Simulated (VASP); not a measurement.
A run of VASP 6.6.1:

The input POSCAR:

```
Ta8SiN6
1.0
    0.0000000000      4.4157308800      4.4157308800
    4.4157308800      0.0000000000      4.4157308800
    4.4157308800      4.4157308800      0.0000000000
Ta N Si
8 6 1
Direct
    0.2790304100      0.2750493200      0.1926978100
    0.2552143300      0.2529122300      0.7430397600
    0.2637723500      0.7222129900      0.2612160000
    0.2605191300      0.7217530400      0.7728987800
    0.7242980700      0.2609115500      0.2610212500
    0.7244371800      0.2571447000      0.7738152500
    0.7313361200      0.7279686700      0.2757019000
    0.7535510100      0.7493700300      0.7487939300
   -0.0036753300     -0.0066807900      0.0101315700
   -0.0105567500      0.4997979000      0.0016401100
    0.0015375000      0.4899666700      0.4984393600
    0.5029975600     -0.0139095500      0.0012220100
    0.4930643300     -0.0016634900      0.4988261300
    0.5195159000      0.5177250500     -0.0064362500
    0.0172074500      0.0153293700      0.4931320100
```

Contents of INCAR.step1:

```
PREC = Accurate ; ENCUT = 580
ISMEAR = 1 ; SIGMA = 0.1
LREAL = F ; LASPH = T
NELM = 120 ; NBANDS = 74
GGA = PE ; ALGO = Normal
EDIFF = 1E-5 ; LWAVE = T
LCHARG = F ; GGA_COMPAT = F
```

The input INCAR.step2:

```
PREC = Accurate ; ENCUT = 580
EDIFF = 1E-6 ; ISMEAR = 1
SIGMA = 0.1 ; LREAL = F
LASPH = T ; NELM = 120
ALGO = Normal ; ISIF = 2
LWAVE = F ; LCHARG = T
METAGGA = R2SCAN ; LMIXTAU = T
LELF = T ; LVHAR = T
NBANDS = 74 ; ISTART = 1
GGA_COMPAT = F
```

Contents of KPOINTS:

```
regular mesh
0
Gamma
  4 4 4
```

Potentials or basis: VASP PAW PBE potentials, release 64 (Ta_pv, N, Si).

Command:

```console
$ cat potpaw_PBE.64/Ta_pv/POTCAR potpaw_PBE.64/N/POTCAR potpaw_PBE.64/Si/POTCAR > POTCAR
$ cp INCAR.step1 INCAR
$ mpirun -np 1 vasp_std > vasp.out
$ cp INCAR.step2 INCAR
$ mpirun -np 1 vasp_std > vasp.out
```

Hardware: 1 thread of AMD EPYC 7R13, on a shared host.

How long does it take, and how much memory?

Run time: 85 min on 1 thread of AMD EPYC 7R13, on a shared host, peak memory 0.61 GiB. Counts: k points 36.
